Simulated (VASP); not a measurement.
A run of VASP 6.6.1 is set up as follows.

The input INCAR:

```
SYSTEM = TaF5
PREC     = Accurate       ! precision mode
ENCUT    = 520            ! plane-wave cutoff, eV
EDIFF    = 1E-6           ! SCF threshold, eV
ISMEAR   = 0              ! smearing method
SIGMA    = 0.005          ! smearing width, eV
LREAL    = .False.        ! projectors in reciprocal space
LASPH    = .True.         ! aspherical terms in the spheres
NELM     = 120            ! most SCF steps
ALGO     = Normal         ! electronic algorithm
ISIF     = 2              ! what is computed and relaxed
LWAVE    = .False.        ! write WAVECAR
LCHARG   = .False.        ! write CHGCAR
GGA      = PE             ! functional
IVDW     = 12             ! dispersion correction
NBANDS   = 32             ! bands
ISYM     = 0            
GGA_COMPAT= .False.      
NELMDL   = -8
```

The input KPOINTS:

```
regular mesh
0
Gamma
  1 1 1
  0 0 0
```

File POSCAR:

```
TaF5
1.0
   14.0000000000      0.0000000000      0.0000000000
    0.0000000000     14.5000000000      0.0000000000
    0.0000000000      0.0000000000     15.0000000000
Ta F
1 5
Direct
    0.4673432756      0.4998054978      0.4994325811
    0.5999728931      0.4995504887      0.4990197913
    0.4013416475      0.6108828279      0.5000130433
    0.4008133461      0.3890177655      0.4992792604
    0.4677195315      0.4993289755      0.6255284821
    0.4668032539      0.5002388352      0.3733384191
```

Potentials or basis: VASP PAW PBE potentials, release 64 (Ta_pv, F).

Command:

```sh
$ cat potpaw_PBE.64/Ta_pv/POTCAR potpaw_PBE.64/F/POTCAR > POTCAR
$ mpirun -np 1 vasp_gam > vasp.out
```

Task: Predict the largest force.

Result: 0.264 eV/Å.

Task: What does it give for the gap between the frontier levels?

Result: 6.65 eV.

Forces in eV/Å, atoms in the order of the input:
```
Ta  -0.003  0.000  0.001
F    0.264 -0.001 -0.002
F   -0.131  0.227  0.002
F   -0.132 -0.226 -0.001
F    0.001 -0.001  0.210
F    0.001  0.001 -0.210
```

Caveat: spin-orbit coupling is left out, which moves the levels of the heavy elements.

The PBE+D3(BJ) single point behind this (6 atoms in its input) needed 9.9 min (wall time) on one MPI rank of Intel Xeon 8481C. The host was shared with other jobs, which can slow a run.
